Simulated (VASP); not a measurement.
# B18N17 (a cell with a defect) in VASP: settings compared

Aim: see how the results for B18N17 (a cell with a defect) move with the level of theory and the settings. Levels: PBE, LDA. Tasks: single point.

All numbers are computed with VASP 6.6.1; they aren't measurements. Logs are shortened: lines on timing, memory, paths and dates and some standing lists are left out, and cuts for length are marked.

## Step 1: The cell of the first run

The cell holds a defect, 35 atoms: a = 7.465 Å, b = 7.465 Å, c = 6.495 Å, α = 90.00°, β = 90.00°, γ = 120.00°.

## Step 2: Single point, PBE

INCAR

```
SYSTEM = B18N17
PREC = Accurate
ENCUT = 520
EDIFF = 1E-6
ISMEAR = -1
SIGMA = 0.01
LREAL = Auto
LASPH = .TRUE.
NELM = 120
ALGO = Normal
ISIF = 2
LWAVE = .FALSE.
LCHARG = .TRUE.
GGA = PE
LELF = .TRUE.
LVHAR = .TRUE.
NBANDS = 92
NELECT = 136.0
GGA_COMPAT = .FALSE.
```

KPOINTS

```
Automatic mesh
0
Gamma
  1 1 1
  0.25 0.25 0.25
```

POSCAR

```
B18N17
1.0
    7.4650312800      0.0000000000      0.0000000000
   -3.7325156400      6.4649067300      0.0000000000
    0.0000000000      0.0000000000      6.4954828800
B N
18 17
Direct
    0.1270632609      0.2003134854      0.2508812709
    0.2041665986      0.1268862853      0.7509198454
    0.1247723237      0.5354419088      0.2511513047
    0.2042374880      0.4612190283      0.7518768181
    0.1294253620      0.8752757366      0.2513077211
    0.2039564258      0.7938863180      0.7491085867
    0.4523434439      0.1980192528      0.2505244075
    0.5372035871      0.1271503263      0.7531695627
    0.4585755945      0.5353486360      0.2510932644
    0.5369773666      0.4606153073      0.7534708490
    0.4592647603      0.8681184794      0.2504877667
    0.5372554980      0.7938863180      0.7510326930
    0.7920533137      0.2026972785      0.2501172014
    0.8698690269      0.1269241822      0.7502847887
    0.7922828199      0.5351924079      0.2508344691
    0.8704595250      0.4606757877      0.7511901871
    0.7919949050      0.8687922710      0.2502842406
    0.8704949853      0.7940966845      0.7486022348
    0.0936321780      0.2373847086      0.7509603351
    0.5650827701      0.4189559282      0.2519646392
    0.0935761549      0.5707627587      0.7497605782
    0.2361748348      0.4212725897      0.2515006244
    0.0939092277      0.9042650179      0.7467446362
    0.2369033442      0.7628747337      0.2513297364
    0.4267355335      0.2371226785      0.7551928149
    0.5646096187      0.0904396652      0.2499888045
    0.4269423346      0.5706086962      0.7533324451
    0.4271131534      0.9039855089      0.7510958138
    0.5697418724      0.7575914401      0.2503322740
    0.7602649009      0.2375149502      0.7526087114
    0.9061324027      0.0912041000      0.2498268458
    0.7602411937      0.5707984901      0.7511376891
    0.9024886590      0.4250332007      0.2506789765
    0.7604631300      0.9041534927      0.7488944379
    0.9084868177      0.7623950671      0.2498805755
```

Potentials or basis: VASP PAW PBE potentials, release 64 (B, N).

On the command line:

```sh
$ cat potpaw_PBE.64/B/POTCAR potpaw_PBE.64/N/POTCAR > POTCAR
$ mpirun -np 1 vasp_std > vasp.out
```

OUTCAR:

```text
SYSTEM = B18N17
   PREC = Accurate
   ENCUT = 520
   EDIFF = 1E-6
   ISMEAR = -1
   LREAL = Auto
   LASPH = .TRUE.
   NELM = 120
   ISIF = 2
   GGA = PE
   NELECT = 136.0

 ion  position               nearest neighbor table
   1  0.127  0.200  0.251-  31 1.43  22 1.43
   2  0.204  0.127  0.751-  19 1.43  25 1.44  23 1.44
   3  0.125  0.535  0.251-  33 1.44  22 1.46  24 1.47
   4  0.204  0.461  0.752-  21 1.42  27 1.44  19 1.45
   5  0.129  0.875  0.251-  24 1.42  35 1.43
   6  0.204  0.794  0.749-  23 1.43  21 1.44  28 1.44
   7  0.452  0.198  0.251-  26 1.42  20 1.43
   8  0.537  0.127  0.753-  25 1.43  30 1.44  28 1.44
   9  0.459  0.535  0.251-  29 1.44  22 1.44  20 1.44
  10  0.537  0.461  0.753-  27 1.42  32 1.44  25 1.44
  11  0.459  0.868  0.250-  29 1.43  26 1.44  24 1.44
  12  0.537  0.794  0.751-  28 1.42  34 1.44  27 1.44
  13  0.792  0.203  0.250-  33 1.44  31 1.46  26 1.47
[... 20 lines left out ...]
  34  0.760  0.904  0.749-  18 1.42  14 1.44  12 1.44
  35  0.908  0.762  0.250-   5 1.43  17 1.44  15 1.47

  LATTYP: Found a hexagonal cell.
 ALAT       =     7.4650312800
 C/A-ratio  =     0.8701213212

  Lattice vectors:

 A1 = (   7.4650312800,   0.0000000000,   0.0000000000)
 A2 = (  -3.7325156400,   6.4649067300,   0.0000000000)
 A3 = (   0.0000000000,   0.0000000000,   6.4954828800)

Analysis of symmetry for initial positions (statically):
=====================================================================
 Subroutine PRICEL returns:
 Original cell was already a primitive cell.

 Routine SETGRP: Setting up the symmetry group for a
 hexagonal supercell.

 Subroutine GETGRP returns: Found  1 space group operations
 (whereof  1 operations were pure point group operations)
 out of a pool of 24 trial point group operations.

The static configuration has the point symmetry C_1 .

Analysis of symmetry for dynamics (positions and initial velocities):
=====================================================================
 Subroutine PRICEL returns:
 Original cell was already a primitive cell.

 Routine SETGRP: Setting up the symmetry group for a
 hexagonal supercell.

 Subroutine GETGRP returns: Found  1 space group operations
 (whereof  1 operations were pure point group operations)
 out of a pool of 24 trial point group operations.

The dynamic configuration has the point symmetry C_1 .

 Subroutine INISYM returns: Found  1 space group operations
 (whereof  1 operations are pure point group operations),
 and found     1 'primitive' translations

----------------------------------------------------------------------------------------

                                     Primitive cell

  volume of cell :     313.4768

  direct lattice vectors                    reciprocal lattice vectors
     7.465031280  0.000000000  0.000000000     0.133957912  0.077340636  0.000000000
    -3.732515640  6.464906730  0.000000000     0.000000000  0.154681273  0.000000000
     0.000000000  0.000000000  6.495482880     0.000000000  0.000000000  0.153953142

  length of vectors
     7.465031280  7.465031281  6.495482880     0.154681273  0.154681273  0.153953142

  position of ions in fractional coordinates (direct lattice)
     0.127063261  0.200313485  0.250881271
     0.204166599  0.126886285  0.750919845
     0.124772324  0.535441909  0.251151305
     0.204237488  0.461219028  0.751876818
     0.129425362  0.875275737  0.251307721
     0.203956426  0.793886318  0.749108587
[... 27 lines left out ...]
     0.760463130  0.904153493  0.748894438
     0.908486818  0.762395067  0.249880576

  ion indices of the primitive-cell ions
   primitive index   ion index
                 1           1
                 2           2
                 3           3
                 4           4
                 5           5
                 6           6
[... 27 lines left out ...]
                34          34
                35          35

----------------------------------------------------------------------------------------

 KPOINTS: Automatic mesh

Automatic generation of k-mesh.
 Grid dimensions read from file:
 generate k-points for:    1    1    1

 Generating k-lattice:

  Cartesian coordinates                     Fractional coordinates (reciprocal lattice)
     0.133957912  0.077340636  0.000000000     1.000000000  0.000000000  0.000000000
     0.000000000  0.154681273  0.000000000     0.000000000  1.000000000  0.000000000
     0.000000000  0.000000000  0.153953142     0.000000000  0.000000000  1.000000000

  Length of vectors
     0.154681273  0.154681273  0.153953142

  Shift w.r.t. Gamma in fractional coordinates (k-lattice)
     0.250000000  0.250000000  0.250000000

 Subroutine IBZKPT returns following result:
 ===========================================

 Found      6 irreducible k-points:

 Following reciprocal coordinates:
            Coordinates               Weight
  0.250000  0.250000  0.250000      2.000000
 -0.250000  0.500000  0.250000      2.000000
  0.500000  0.250000  0.250000      2.000000
 -0.250000 -0.250000  0.250000      2.000000
  0.250000  0.500000  0.250000      2.000000
  0.500000 -0.250000  0.250000      2.000000
   k-points           NKPTS =      6   k-points in BZ     NKDIM =      6   number of bands    NBANDS=     92
   number of dos      NEDOS =    301   number of ions     NIONS =     35
   total plane-waves  NPLWV = 150528
   dimension x,y,z NGX =    56 NGY =   56 NGZ =   48
   dimension x,y,z NGXF=   112 NGYF=  112 NGZF=   96
   ions per type =              18  17
   NGX,Y,Z   is equivalent  to a cutoff of  12.47, 12.47, 12.29 a.u.
   NGXF,Y,Z  is equivalent  to a cutoff of  24.94, 24.94, 24.57 a.u.
 SYSTEM =  B18N17
   PREC   = accura    normal or accurate (medium, high low for compatibility)
   ISTART =      0    job   : 0-new  1-cont  2-samecut
   ICHARG =      2    charge: 1-file 2-atom 10-const
   ISPIN  =      1    spin polarized calculation?
   LNONCOLLINEAR =      F non collinear calculations
   LSORBIT =      F    spin-orbit coupling
   LASPH  =      T    aspherical Exc in radial PAW
   ENCUT  =  520.0 eV  38.22 Ry    6.18 a.u.  13.88 13.88 12.08*2*pi/ulx,y,z
   NELM   =    120;   NELMIN=  2; NELMDL= -5     # of ELM steps
   EDIFF  = 0.1E-05   stopping-criterion for ELM
   LREAL  =      T    real-space projection
   EDIFFG = 0.1E-04   stopping-criterion for IOM
   NSW    =      0    number of steps for IOM
[... 5 lines left out ...]
   TEBEG  =    0.0;   TEEND  =   0.0 temperature during run
   PSTRESS=    0.0 pullay stress
   NELECT =     136.0000    total number of electrons
   NUPDOWN=      -1.0000    fix difference up-down
   EMIN   =  10.00;   EMAX   =-10.00  energy-range for DOS
   EFERMI =   0.00;   METHOD = LEGACY
   ISMEAR =    -1;   SIGMA  =   0.01  broadening in eV -4-tet -1-fermi 0-gaus
   EFERMI_NEDOS =   21; number of points for ismear=-14 and -15
   IALGO  =     38    algorithm
   IMIX   =      4    mixing-type and parameters
     AMIX     =   0.40;   BMIX     =  1.00
     AMIX_MAG =   1.60;   BMIX_MAG =  1.00
  volume/ion in A,a.u.               =       8.96        60.44
  Fermi-wavevector in a.u.,A,eV,Ry     =   1.239327  2.341989 20.897626  1.535932
  Thomas-Fermi vector in A             =   2.373815
   LORBIT       =      0    0 simple, 1 ext, 2 COOP (PROOUT), +10 PAW based schemes
   GGA     = PE    functional components
   LHFCALC =     F    Hartree Fock is set to
   AEXX    =    0.0000 exact exchange contribution
   IVDW    =     0    specifies the selected vdW correction
   LEPSILON=     F    determine dielectric tensor
   LRPA    =     F    only Hartree local field effects (RPA)
 non-spin polarized calculation
  energy-cutoff  :      520.00
  volume of cell :      313.48
 maximum number of plane-waves:      8452
   NGX = 27   NGY = 27   NGZ = 25

 number of electron     135.9999998 magnetization

 Free energy of the ion-electron system (eV)
  ---------------------------------------------------
  ext. energy  EPLUGINS =         0.00000000
  ---------------------------------------------------
  free energy    TOTEN  =      -309.52093264 eV

  energy without entropy =     -309.51502041  energy(sigma->0) =     -309.51797652

 E-fermi :   1.8139     XC(G=0): -10.0146

 val. band max:        1.7878120133   @ k =   0.5000   0.2500   0.2500
 cond. band min:       1.8369663794   @ k =   0.5000   0.2500   0.2500
 fundamental gap:      0.0491543661
 Fermi energy:         1.8139160624

 k-point     1 :       0.2500    0.2500    0.2500
  band No.  band energies     occupation
      1     -15.1151      2.00000
      2     -14.9062      2.00000
      3     -14.6637      2.00000
      4     -14.5260      2.00000
      5     -14.3969      2.00000
      6     -14.2897      2.00000
[... 72 lines left out ...]
     79       8.3717      0.00000
     80       8.5573      0.00000

 k-point     2 :      -0.2500    0.5000    0.2500
  band No.  band energies     occupation
      1     -15.1159      2.00000
      2     -14.9062      2.00000
      3     -14.6684      2.00000
      4     -14.5226      2.00000
      5     -14.3998      2.00000
      6     -14.2859      2.00000
[... 72 lines left out ...]
     79       8.3930      0.00000
     80       8.7901      0.00000

 k-point     3 :       0.5000    0.2500    0.2500
  band No.  band energies     occupation
      1     -15.1161      2.00000
      2     -14.9054      2.00000
      3     -14.6695      2.00000
      4     -14.5219      2.00000
      5     -14.4011      2.00000
      6     -14.2850      2.00000
[... 72 lines left out ...]
     79       8.3944      0.00000
     80       8.7799      0.00000

 k-point     4 :      -0.2500   -0.2500    0.2500
  band No.  band energies     occupation
      1     -15.1158      2.00000
      2     -14.9047      2.00000
      3     -14.6636      2.00000
      4     -14.5272      2.00000
      5     -14.3969      2.00000
      6     -14.2895      2.00000
[... 72 lines left out ...]
     79       8.3848      0.00000
     80       8.5484      0.00000

 k-point     5 :       0.2500    0.5000    0.2500
  band No.  band energies     occupation
      1     -15.1163      2.00000
      2     -14.9055      2.00000
      3     -14.6684      2.00000
      4     -14.5230      2.00000
      5     -14.4000      2.00000
      6     -14.2858      2.00000
[... 72 lines left out ...]
     79       8.3967      0.00000
     80       8.7876      0.00000

 k-point     6 :       0.5000   -0.2500    0.2500
  band No.  band energies     occupation
      1     -15.1157      2.00000
      2     -14.9062      2.00000
      3     -14.6695      2.00000
      4     -14.5215      2.00000
      5     -14.4009      2.00000
      6     -14.2852      2.00000
[... 72 lines left out ...]
     79       8.3907      0.00000
     80       8.7792      0.00000
 [bands above 80 left out]

------------------------ aborting loop because EDIFF is reached ----------------------------------------

  FORCE on cell =-STRESS in cart. coord.  units (eV):
  Direction    XX          YY          ZZ          XY          YZ          ZX
  --------------------------------------------------------------------------------------
  -------------------------------------------------------------------------------------
  Total       -7.5533896     -7.9537596    -21.0609206     -0.5707168      0.0091252     -0.0044837
  in kB      -38.6053178    -40.6516056   -107.6422073     -2.9169292      0.0466387     -0.0229160
  external PRESSURE =     -62.2997103 kB  Pullay stress =       0.0000000 kB

 VOLUME and BASIS-vectors are now :
 -----------------------------------------------------------------------------
  energy-cutoff  :      520.00
  volume of cell :      313.48
      direct lattice vectors                 reciprocal lattice vectors
     7.465031280  0.000000000  0.000000000     0.133957912  0.077340636  0.000000000
    -3.732515640  6.464906730  0.000000000     0.000000000  0.154681273  0.000000000
     0.000000000  0.000000000  6.495482880     0.000000000  0.000000000  0.153953142

 POSITION                                       TOTAL-FORCE (eV/Angst)
 -----------------------------------------------------------------------------------
      0.20086      1.29501      1.62960        -0.009439      0.002753     -0.006957
      1.05051      0.82031      4.87759         0.298642     -0.175934      0.000163
     -1.06712      3.46158      1.63135        -0.172590      0.227419      0.003081
     -0.19687      2.98174      4.88380         0.515248     -0.245216     -0.003876
     -2.30082      5.65858      1.63237        -0.072225      0.093397     -0.027628
     -1.44065      5.13240      4.86582         0.692183     -0.152706     -0.000407
[... 27 lines left out ...]
      2.30211      5.84527      4.86443        -0.372771      0.260237      0.024813
      3.93623      4.92881      1.62310        -0.221728      0.012883      0.043191
 -----------------------------------------------------------------------------------
    total drift:                               -0.002108     -0.004644      0.003658

  FREE ENERGIE OF THE ION-ELECTRON SYSTEM (eV)
  ---------------------------------------------------
  free  energy   TOTEN  =      -309.5209326418 eV

  energy  without entropy=     -309.5150204058  energy(sigma->0) =     -309.51797652
```

It took 6.1 min on 1 thread of Intel Xeon 8481C, shared host; peak memory 0.43 GiB.

What came out:

```
Free energy   : -309.5209 eV
Largest force : 0.709 eV/Å
```

Forces in eV/Å, atoms in the order of the input:
```
B   -0.009  0.003 -0.007
B    0.299 -0.176  0.000
B   -0.173  0.227  0.003
B    0.515 -0.245 -0.004
B   -0.072  0.093 -0.028
B    0.692 -0.153  0.000
B   -0.126  0.014  0.022
B    0.484 -0.515 -0.007
B    0.010  0.072  0.022
B    0.400 -0.182  0.018
B   -0.183  0.108  0.003
B    0.411 -0.243  0.007
B   -0.281  0.025  0.001
B    0.468 -0.324  0.003
B   -0.113  0.065  0.003
B    0.381 -0.228 -0.002
B   -0.061 -0.036 -0.029
B    0.346 -0.250 -0.014
N   -0.342  0.204  0.000
N   -0.124  0.182 -0.043
N   -0.423  0.183  0.018
N    0.074 -0.295 -0.011
N   -0.465  0.258  0.065
N   -0.006 -0.270  0.001
N   -0.452  0.284 -0.062
N    0.230  0.159  0.002
N   -0.425  0.196 -0.037
N   -0.547  0.305  0.000
N    0.216 -0.119  0.009
N   -0.361  0.275 -0.019
N    0.284  0.091  0.021
N   -0.308  0.180 -0.003
N    0.257 -0.159  0.001
N   -0.373  0.260  0.025
N   -0.222  0.013  0.043
```

Caveat: the cell carries a net charge on a neutralising background, which shifts energy and pressure; the cell is charged against a uniform background, so pressure and absolute levels hang on convention.

## Step 3: Single point, LDA

INCAR

```
SYSTEM = B18N17
PREC = Accurate ; ENCUT = 520
EDIFF = 1E-6 ; ISMEAR = -1
SIGMA = 0.01 ; LREAL = Auto
LASPH = .True. ; NELM = 120
ALGO = Normal ; ISIF = 2
LWAVE = .False. ; LCHARG = .True.
LELF = .True. ; LVHAR = .True.
NBANDS = 92 ; NELECT = 136.0
GGA_COMPAT = .False.
```

KPOINTS is that of step 2.

POSCAR

```
B18N17
1.0
    7.4650312800      0.0000000000      0.0000000000
   -3.7325156400      6.4649067300      0.0000000000
    0.0000000000      0.0000000000      6.4954828800
B N
18 17
Direct
    0.1270633100      0.2003135300      0.2508812100
    0.2041665400      0.1268863000      0.7509197800
    0.1247723300      0.5354419000      0.2511513600
    0.2042374900      0.4612189800      0.7518767800
    0.1294253200      0.8752756900      0.2513077100
    0.2039563900      0.7938863500      0.7491085800
    0.4523434200      0.1980193000      0.2505243500
    0.5372035700      0.1271502900      0.7531696200
    0.4585755900      0.5353486600      0.2510933400
    0.5369773600      0.4606153100      0.7534708800
    0.4592647600      0.8681184200      0.2504877900
    0.5372555000      0.7938863200      0.7510327300
    0.7920532900      0.2026972200      0.2501171400
    0.8698691100      0.1269242400      0.7502848000
    0.7922828300      0.5351923400      0.2508344500
    0.8704595500      0.4606758000      0.7511901500
    0.7919948600      0.8687923100      0.2502842200
    0.8704949300      0.7940966300      0.7486022100
    0.0936322000      0.2373847700      0.7509603200
    0.5650828300      0.4189559800      0.2519646100
    0.0935761300      0.5707627700      0.7497606100
    0.2361747900      0.4212725800      0.2515006000
    0.0939093000      0.9042650600      0.7467446700
    0.2369033800      0.7628747800      0.2513296900
    0.4267355800      0.2371226700      0.7551927500
    0.5646095200      0.0904395900      0.2499888500
    0.4269422400      0.5706086400      0.7533324900
    0.4271131900      0.9039855800      0.7510958800
    0.5697418400      0.7575914900      0.2503323100
    0.7602648900      0.2375150000      0.7526087400
    0.9061324300      0.0912040500      0.2498268800
    0.7602412000      0.5707984500      0.7511376700
    0.9024886900      0.4250331300      0.2506790400
    0.7604631300      0.9041534900      0.7488944400
    0.9084867900      0.7623950800      0.2498805900
```

Potentials or basis: VASP PAW LDA potentials, release 64 (B, N).

On the command line:

```sh
$ cat potpaw_LDA.64/B/POTCAR potpaw_LDA.64/N/POTCAR > POTCAR
$ mpirun -np 1 vasp_std > vasp.out
```

It took 6 min on 1 thread of Intel Xeon 8481C, shared host; peak memory 0.36 GiB.

It converged, with:

- Free energy: -339.0475 eV
- Largest force: 0.699 eV/Å

Forces on the atoms (eV/Å):
```
B   -0.213  0.121 -0.007
B    0.286 -0.168  0.000
B   -0.149  0.237  0.003
B    0.506 -0.234 -0.004
B   -0.061 -0.146 -0.027
B    0.684 -0.143 -0.002
B    0.087  0.125  0.020
B    0.475 -0.508 -0.005
B    0.002  0.080  0.022
B    0.385 -0.169  0.019
B   -0.176  0.104  0.002
B    0.399 -0.236  0.008
B   -0.276 -0.001  0.000
B    0.453 -0.316  0.004
B   -0.115  0.066  0.002
B    0.366 -0.221 -0.002
B   -0.072 -0.034 -0.029
B    0.330 -0.242 -0.015
N   -0.329  0.195  0.001
N   -0.090  0.178 -0.050
N   -0.411  0.173  0.021
N    0.039 -0.292 -0.014
N   -0.453  0.251  0.076
N   -0.028 -0.293  0.000
N   -0.442  0.275 -0.072
N    0.239  0.188  0.002
N   -0.413  0.182 -0.041
N   -0.541  0.300  0.001
N    0.212 -0.118  0.009
N   -0.347  0.269 -0.022
N    0.263  0.119  0.024
N   -0.292  0.170 -0.002
N    0.243 -0.151  0.001
N   -0.356  0.254  0.030
N   -0.202 -0.015  0.049
```

Levels at points of the mesh, in eV from the Fermi level:
| k point | band 66 | band 67 | band 68 | band 69 | band 70 | band 71 |
| --- | --- | --- | --- | --- | --- | --- |
| (0.25, 0.25, 0.25) | -0.38 | -0.25 | -0.20 | 0.25 | 3.70 | 4.58 |

Caveat: the cell carries a net charge on a neutralising background, which shifts energy and pressure; the cell is charged against a uniform background, so pressure and absolute levels hang on convention.
